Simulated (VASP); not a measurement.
# CF4 in VASP: further runs

Runs on CF4. Level: PBE+D3(BJ). Tasks: single point, relaxation of the atoms.

Program: VASP 6.6.1. These are calculated values, not measurements. Logs are shortened: lines on timing, memory, paths and dates and some standing lists are left out, and cuts for length are marked.

**1. The cell of the first run**

The cell holds a disordered packing, 30 atoms: a = 8.437 Å, b = 8.437 Å, c = 8.437 Å, α = 90.00°, β = 90.00°, γ = 90.00°.

**2. Single point, PBE+D3(BJ)**

File INCAR:

```
SYSTEM = CF4
PREC = Accurate ; ENCUT = 520
EDIFF = 1E-6 ; ISMEAR = -1
SIGMA = 0.02 ; LREAL = Auto
LASPH = .True. ; NELM = 60
ALGO = Normal ; ISIF = 2
LWAVE = .False. ; LCHARG = .False.
GGA = PE ; IVDW = 12
NBANDS = 117
```

File KPOINTS:

```
regular mesh
0
Gamma
  1 1 1
  0 0 0
```

File POSCAR:

```
CF4
1.0
    8.4371370000      0.0000000000      0.0000000000
    0.0000000000      8.4371370000      0.0000000000
    0.0000000000      0.0000000000      8.4371370000
C F
6 24
Direct
    0.2387302707      0.5360467656      0.0371334494
    0.9435783726      0.0427277642      0.8739694520
    0.7253763925      0.6075639165      0.1612750866
    0.5214446559      0.0721927355      0.5984968598
    0.0617271001      0.5268848900      0.5501629285
    0.3980378652      0.0929343686      0.0698696726
    0.2448460894      0.6928298071      0.0342533255
    0.3003388472      0.4801747323      0.1735304286
    0.0902083254      0.4980717985      0.0295005284
    0.3289030390      0.4816088680     -0.0830376465
    1.0248263125      0.1777972789      0.8499447147
    0.7909436578      0.0870437448      0.9064686279
    0.9560352048     -0.0572587597      0.7611231156
    1.0061469904     -0.0219387216      1.0024253488
    0.5826383997      0.6658419793      0.2126313701
    0.8423947602      0.6792707052      0.2462683728
    0.7258623393      0.4464073536      0.1764579620
    0.7358775850      0.6238253569      0.0027497479
    0.5341385354      0.1846242392      0.7048955114
    0.3895041647     -0.0162732927      0.6257691442
    0.5182089612      0.1285625681      0.4485526311
    0.6435358345     -0.0263952097      0.6069357414
    0.2071911360      0.4727195967      0.5752543784
   -0.0392787269      0.4984036647      0.6710925756
    0.0794819380      0.6901274686      0.5333207224
    0.0061632281      0.4561499950      0.4219796360
    0.5040809459      0.2120861615      0.0883712093
    0.3186388937      0.0797426900      0.2030665142
    0.3076161973      0.1290248102     -0.0549119921
    0.4753508210     -0.0432611204      0.0343718491
```

Potentials or basis: VASP PAW PBE potentials, release 64 (C, F).

Command:

```sh
$ cat potpaw_PBE.64/C/POTCAR potpaw_PBE.64/F/POTCAR > POTCAR
$ mpirun -np 1 vasp_gam > vasp.out
```

OUTCAR:

```text
SYSTEM = CF4
   PREC = Accurate
   ENCUT = 520
   EDIFF = 1E-6
   ISMEAR = -1
   LREAL = Auto
   LASPH = .True.
   NELM = 60
   ISIF = 2
   GGA = PE
   IVDW = 12
 IVDW          = 12

 ion  position               nearest neighbor table
   1  0.239  0.536  0.037-   9 1.30   7 1.32   8 1.35  10 1.35
   2  0.944  0.043  0.874-  13 1.28  14 1.32  11 1.35  12 1.37
   3  0.725  0.608  0.161-  18 1.35  16 1.36  17 1.37  15 1.37
   4  0.521  0.072  0.598-  19 1.31  22 1.33  21 1.35  20 1.36
   5  0.062  0.527  0.550-  26 1.32  23 1.33  24 1.35  25 1.39
   6  0.398  0.093  0.070-  28 1.31  29 1.34  27 1.35  30 1.35
   7  0.245  0.693  0.034-   1 1.32
   8  0.300  0.480  0.174-   1 1.35
   9  0.090  0.498  0.030-   1 1.30
  10  0.329  0.482  0.917-   1 1.35
  11  0.025  0.178  0.850-   2 1.35
  12  0.791  0.087  0.906-   2 1.37
[... 16 lines left out ...]
  29  0.308  0.129  0.945-   6 1.34
  30  0.475  0.957  0.034-   6 1.35

  LATTYP: Found a simple cubic cell.
 ALAT       =     8.4371370000

  Lattice vectors:

 A1 = (   8.4371370000,   0.0000000000,   0.0000000000)
 A2 = (   0.0000000000,   8.4371370000,   0.0000000000)
 A3 = (   0.0000000000,   0.0000000000,   8.4371370000)

Analysis of symmetry for initial positions (statically):
=====================================================================
 Subroutine PRICEL returns:
 Original cell was already a primitive cell.

 Routine SETGRP: Setting up the symmetry group for a
 simple cubic supercell.

 Subroutine GETGRP returns: Found  1 space group operations
 (whereof  1 operations were pure point group operations)
 out of a pool of 48 trial point group operations.

The static configuration has the point symmetry C_1 .

Analysis of symmetry for dynamics (positions and initial velocities):
=====================================================================
 Subroutine PRICEL returns:
 Original cell was already a primitive cell.

 Routine SETGRP: Setting up the symmetry group for a
 simple cubic supercell.

 Subroutine GETGRP returns: Found  1 space group operations
 (whereof  1 operations were pure point group operations)
 out of a pool of 48 trial point group operations.

The dynamic configuration has the point symmetry C_1 .

 Subroutine INISYM returns: Found  1 space group operations
 (whereof  1 operations are pure point group operations),
 and found     1 'primitive' translations

----------------------------------------------------------------------------------------

                                     Primitive cell

  volume of cell :     600.6000

  direct lattice vectors                    reciprocal lattice vectors
     8.437137000  0.000000000  0.000000000     0.118523618  0.000000000  0.000000000
     0.000000000  8.437137000  0.000000000     0.000000000  0.118523618  0.000000000
     0.000000000  0.000000000  8.437137000     0.000000000  0.000000000  0.118523618

  length of vectors
     8.437137000  8.437137000  8.437137000     0.118523618  0.118523618  0.118523618

  position of ions in fractional coordinates (direct lattice)
     0.238730271  0.536046766  0.037133449
     0.943578373  0.042727764  0.873969452
     0.725376393  0.607563916  0.161275087
     0.521444656  0.072192736  0.598496860
     0.061727100  0.526884890  0.550162929
     0.398037865  0.092934369  0.069869673
[... 22 lines left out ...]
     0.307616197  0.129024810  0.945088008
     0.475350821  0.956738880  0.034371849

  ion indices of the primitive-cell ions
   primitive index   ion index
                 1           1
                 2           2
                 3           3
                 4           4
                 5           5
                 6           6
[... 22 lines left out ...]
                29          29
                30          30

----------------------------------------------------------------------------------------

 KPOINTS: regular mesh

Automatic generation of k-mesh.
 Grid dimensions read from file:
 generate k-points for:    1    1    1

 Generating k-lattice:

  Cartesian coordinates                     Fractional coordinates (reciprocal lattice)
     0.118523618  0.000000000  0.000000000     1.000000000  0.000000000  0.000000000
     0.000000000  0.118523618  0.000000000     0.000000000  1.000000000  0.000000000
     0.000000000  0.000000000  0.118523618     0.000000000  0.000000000  1.000000000

  Length of vectors
     0.118523618  0.118523618  0.118523618

  Shift w.r.t. Gamma in fractional coordinates (k-lattice)
     0.000000000  0.000000000  0.000000000

 Subroutine IBZKPT returns following result:
 ===========================================

 Found      1 irreducible k-points:

 Following reciprocal coordinates:
            Coordinates               Weight
  0.000000  0.000000  0.000000      1.000000
   k-points           NKPTS =      1   k-points in BZ     NKDIM =      1   number of bands    NBANDS=    117
   number of dos      NEDOS =    301   number of ions     NIONS =     30
   total plane-waves  NPLWV = 262144
   dimension x,y,z NGX =    64 NGY =   64 NGZ =   64
   dimension x,y,z NGXF=   128 NGYF=  128 NGZF=  128
   ions per type =               6  24
   NGX,Y,Z   is equivalent  to a cutoff of  12.61, 12.61, 12.61 a.u.
   NGXF,Y,Z  is equivalent  to a cutoff of  25.22, 25.22, 25.22 a.u.
 SYSTEM =  CF4
   PREC   = accura    normal or accurate (medium, high low for compatibility)
   ISTART =      0    job   : 0-new  1-cont  2-samecut
   ICHARG =      2    charge: 1-file 2-atom 10-const
   ISPIN  =      1    spin polarized calculation?
   LNONCOLLINEAR =      F non collinear calculations
   LSORBIT =      F    spin-orbit coupling
   LASPH  =      T    aspherical Exc in radial PAW
   ENCUT  =  520.0 eV  38.22 Ry    6.18 a.u.  15.69 15.69 15.69*2*pi/ulx,y,z
   NELM   =     60;   NELMIN=  2; NELMDL= -5     # of ELM steps
   EDIFF  = 0.1E-05   stopping-criterion for ELM
   LREAL  =      T    real-space projection
   EDIFFG = 0.1E-04   stopping-criterion for IOM
   NSW    =      0    number of steps for IOM
   IBRION =     -1    ionic relax: 0-MD 1-quasi-New 2-CG
   NFREE  =      0    steps in history (QN), initial steepest desc. (CG)
   ISIF   =      2    stress and relaxation
   ISYM   =      2    0-nonsym 1-usesym 2-fastsym
   POTIM  = 0.5000    time-step for ionic-motion
   TEBEG  =    0.0;   TEEND  =   0.0 temperature during run
   PSTRESS=    0.0 pullay stress
   NELECT =     192.0000    total number of electrons
   NUPDOWN=      -1.0000    fix difference up-down
   EMIN   =  10.00;   EMAX   =-10.00  energy-range for DOS
   EFERMI =   0.00;   METHOD = LEGACY
   ISMEAR =    -1;   SIGMA  =   0.02  broadening in eV -4-tet -1-fermi 0-gaus
   EFERMI_NEDOS =   21; number of points for ismear=-14 and -15
   IALGO  =     38    algorithm
   IMIX   =      4    mixing-type and parameters
     AMIX     =   0.40;   BMIX     =  1.00
     AMIX_MAG =   1.60;   BMIX_MAG =  1.00
  volume/ion in A,a.u.               =      20.02       135.10
  Fermi-wavevector in a.u.,A,eV,Ry     =   1.119387  2.115334 17.048461  1.253027
  Thomas-Fermi vector in A             =   2.256025
   LORBIT       =      0    0 simple, 1 ext, 2 COOP (PROOUT), +10 PAW based schemes
   GGA     = PE    functional components
   LHFCALC =     F    Hartree Fock is set to
   AEXX    =    0.0000 exact exchange contribution
   IVDW    =    12    specifies the selected vdW correction
   LEPSILON=     F    determine dielectric tensor
   LRPA    =     F    only Hartree local field effects (RPA)
 non-spin polarized calculation
  energy-cutoff  :      520.00
  volume of cell :      600.60
 maximum number of plane-waves:      8140
 NGX is ok and might be reduce to    64
   NGX = 31   NGY = 31   NGZ = 31

 number of electron     192.0000052 magnetization

 Free energy of the ion-electron system (eV)
  ---------------------------------------------------
  ext. energy  EPLUGINS =         0.00000000
  ---------------------------------------------------
  free energy    TOTEN  =      -152.79331876 eV

  energy without entropy =     -152.79331876  energy(sigma->0) =     -152.79331876

 E-fermi :  -6.0333     XC(G=0):  -6.2027

 val. band max:       -6.5434916923   @ k =   0.0000   0.0000   0.0000
 cond. band min:       1.9826457362   @ k =   0.0000   0.0000   0.0000
 fundamental gap:      8.5261374285
 Fermi energy:        -6.0333290201

 k-point     1 :       0.0000    0.0000    0.0000
  band No.  band energies     occupation
      1     -31.5337      2.00000
      2     -31.4487      2.00000
      3     -31.2435      2.00000
      4     -31.1539      2.00000
      5     -31.1029      2.00000
      6     -30.7954      2.00000
[... 100 lines left out ...]
    107       5.2605      0.00000
    108       5.4428      0.00000
 [bands above 108 left out]

------------------------ aborting loop because EDIFF is reached ----------------------------------------

 Edisp (eV)   -0.81235

 E8    (eV) :    -0.1862

  FORCE on cell =-STRESS in cart. coord.  units (eV):
  Direction    XX          YY          ZZ          XY          YZ          ZX
  --------------------------------------------------------------------------------------
  -------------------------------------------------------------------------------------
  Total       3.67646     1.77519     4.85444    -0.43136    -2.21552     2.78750
  in kB       9.80743     4.73553    12.94985    -1.15072    -5.91019     7.43601
  external pressure =        9.16 kB  Pullay stress =        0.00 kB

 VOLUME and BASIS-vectors are now :
 -----------------------------------------------------------------------------
  energy-cutoff  :      520.00
  volume of cell :      600.60
      direct lattice vectors                 reciprocal lattice vectors
     8.437137000  0.000000000  0.000000000     0.118523618  0.000000000  0.000000000
     0.000000000  8.437137000  0.000000000     0.000000000  0.118523618  0.000000000
     0.000000000  0.000000000  8.437137000     0.000000000  0.000000000  0.118523618

 POSITION                                       TOTAL-FORCE (eV/Angst)
 -----------------------------------------------------------------------------------
      2.01420      4.52270      0.31330         1.708207      0.403668      0.398050
      7.96110      0.36050      7.37380        -0.401047      2.178866      2.331308
      6.12010      5.12610      1.36070        -1.030332     -0.959632     -0.122104
      4.39950      0.60910      5.04960        -0.575460     -1.368168     -0.959133
      0.52080      4.44540      4.64180         0.275326      1.376874      0.351542
      3.35830      0.78410      0.58950         1.448551      0.370825     -0.848123
[... 22 lines left out ...]
      2.59540      1.08860      7.97384        -0.551953      0.011535      0.110657
      4.01060      8.07214      0.29000        -0.052966      0.077986      0.360600
 -----------------------------------------------------------------------------------
    total drift:                                0.019844      0.004715      0.034252

  FREE ENERGIE OF THE ION-ELECTRON SYSTEM (eV)
  ---------------------------------------------------
  free  energy   TOTEN  =      -153.6056728164 eV

  energy  without entropy=     -153.6056728164  energy(sigma->0) =     -153.60567282
```

Run time: 2.3 min. Hardware: 1 thread of Intel Xeon Platinum 8259CL at 2.50GHz (Skylake/Cascade Lake), shared host; peak memory 0.53 GiB.

What came out:

```
Free energy                : -153.6057 eV
Pressure                   : 0.9 GPa
Largest force              : 3.216 eV/Å
Dispersion energy per atom : -0.027 eV
```

Forces in eV/Å, atoms in the order of the input:
```
C    1.708  0.404  0.398
C   -0.401  2.179  2.331
C   -1.030 -0.960 -0.122
C   -0.575 -1.368 -0.959
C    0.275  1.377  0.352
C    1.449  0.371 -0.848
F    0.428  1.335  0.152
F    0.053 -0.065  0.267
F   -1.863 -1.289 -0.594
F   -0.425 -0.337 -0.224
F    0.006  0.402 -0.969
F    0.258 -0.546 -0.431
F   -0.238 -1.233 -2.446
F    0.202 -0.816  1.503
F    0.997 -0.229 -0.229
F   -0.697 -0.571 -1.024
F    0.295  0.583  1.161
F    0.456  1.316  0.185
F   -0.020  0.954  0.346
F   -0.173  0.479 -0.081
F   -0.258  0.480  0.368
F    1.071 -0.517  0.263
F    0.486 -0.564  0.687
F    0.474  0.105 -0.050
F   -0.708 -1.135 -0.196
F   -0.463  0.140 -0.749
F    0.218 -0.187 -0.020
F   -0.919 -0.396  0.458
F   -0.552  0.012  0.111
F   -0.053  0.078  0.361
```

Caveat: the k points lie up to 0.74 Å⁻¹ apart.

**3. Single point, PBE+D3(BJ)**

File INCAR:

```
SYSTEM = CF4
  PREC = Accurate
  ENCUT = 520
  EDIFF = 1E-7
  ISMEAR = -1
  SIGMA = 0.02
  LREAL = Auto
  LASPH = .True.
  NELM = 80
  ALGO = Normal
  ISIF = 2
  LWAVE = .False.
  LCHARG = .False.
  GGA = PE
  IVDW = 12
  NBANDS = 117
```

File KPOINTS:

```
Automatic mesh
0
Gamma
  1 1 1
  0 0 0
```

File POSCAR:

```
CF4
1.0
    8.4371370000      0.0000000000      0.0000000000
    0.0000000000      8.4371370000      0.0000000000
    0.0000000000      0.0000000000      8.4371370000
C F
6 24
Direct
    0.2348901055      0.5601663218      0.0382238667
    0.9282769736      0.0441618999      0.8665380211
    0.7120069284      0.5679296188      0.1684576178
    0.5224758114      0.0557890668      0.5875215728
    0.0720149501      0.5517748497      0.5563735661
    0.4130311028      0.1003302424      0.0799323278
    0.2471572999      0.7193435404      0.0546393877
    0.2919947845      0.4926197121      0.1667390253
    0.0847562390      0.5217646697      0.0151947278
    0.3173943958      0.5180548805     -0.0928276974
    1.0087189529      0.1811159402      0.8713145229
    0.7713161467      0.0780833593      0.8870426070
    0.9543521695     -0.0344311109      0.7321677958
    0.9638696160     -0.0535134134      0.9841845640
    0.5824013525      0.6481938127      0.2164833877
    0.8500869430      0.6473404426      0.1919964083
    0.7128247414      0.4336660647      0.2592585613
    0.7075148833      0.5364971554      0.0131561216
    0.5279990120      0.1805944362      0.6772913608
    0.3882715191     -0.0159414266      0.6198785204
    0.5257589156      0.0994413152      0.4345312871
    0.6361399607     -0.0434152012      0.6037948655
    0.2223384544      0.5173674435      0.5850681339
   -0.0189400741      0.4964835820      0.6739015853
    0.0455486263      0.7173879007      0.5526993339
    0.0403335871      0.5047328258      0.4142400437
    0.5259485534      0.2095853131      0.0945818469
    0.3245769270      0.0977345751      0.2061481282
    0.3251695451      0.1371436780     -0.0502540139
    0.4749596931     -0.0428936972      0.0468168290
```

Potentials or basis: VASP PAW PBE potentials, release 64 (C, F).

Command:

```sh
$ cat potpaw_PBE.64/C/POTCAR potpaw_PBE.64/F/POTCAR > POTCAR
$ mpirun -np 1 vasp_gam > vasp.out
```

Run time: 2 min. Hardware: 1 thread of Intel Xeon Platinum 8259CL at 2.50GHz (Skylake/Cascade Lake), shared host; peak memory 0.5 GiB.

The run converged. Its results:

* Free energy: -153.4883 eV
* Pressure: 1.7 GPa
* Largest force: 3.397 eV/Å
* Dispersion energy per atom: -0.027 eV

Forces in eV/Å, atoms in the order of the input:
```
C    0.347  1.139 -1.086
C   -1.194 -0.021  0.356
C    0.482 -0.426  0.724
C   -1.366  0.299 -1.586
C    0.026  2.905  0.984
C    0.217 -0.119 -2.158
F   -0.106 -0.002  0.044
F    0.309 -0.721  0.631
F   -0.767 -0.365  0.070
F    0.224 -0.184  0.317
F    0.163 -0.252 -0.054
F    0.218  0.179 -0.592
F   -0.034  0.417 -0.568
F    0.918 -0.233  0.982
F    0.544  0.477 -0.452
F   -0.868  0.198  0.441
F    0.338  0.247 -0.704
F   -0.556 -0.319  0.039
F    0.913  1.851  1.233
F   -1.969 -1.124  0.120
F   -0.210  0.692 -0.860
F    2.698 -1.747  1.100
F    0.772  0.136  0.524
F   -0.244 -0.536 -0.397
F    0.640 -1.164  0.364
F   -1.140 -1.445 -1.518
F    0.523  0.162  0.205
F   -0.948 -0.218  1.043
F   -0.351  0.344  0.183
F    0.421 -0.170  0.613
```

Stress tensor (GPa, compression positive):
```
2.32 0.00 1.30
0.00 1.01 0.14
1.30 0.14 1.82
```

Levels at points of the mesh, in eV from the Fermi level:
```csv
k point,band 92,band 93,band 94,band 95,band 96,band 97,band 98,band 99,band 100,band 101
"(0.00, 0.00, 0.00)",-0.64,-0.60,-0.57,-0.56,-0.48,8.02,9.93,10.13,10.20,10.33
```

Caveat: the k points lie up to 0.74 Å⁻¹ apart.

(Part 1 of 2 ends here.)
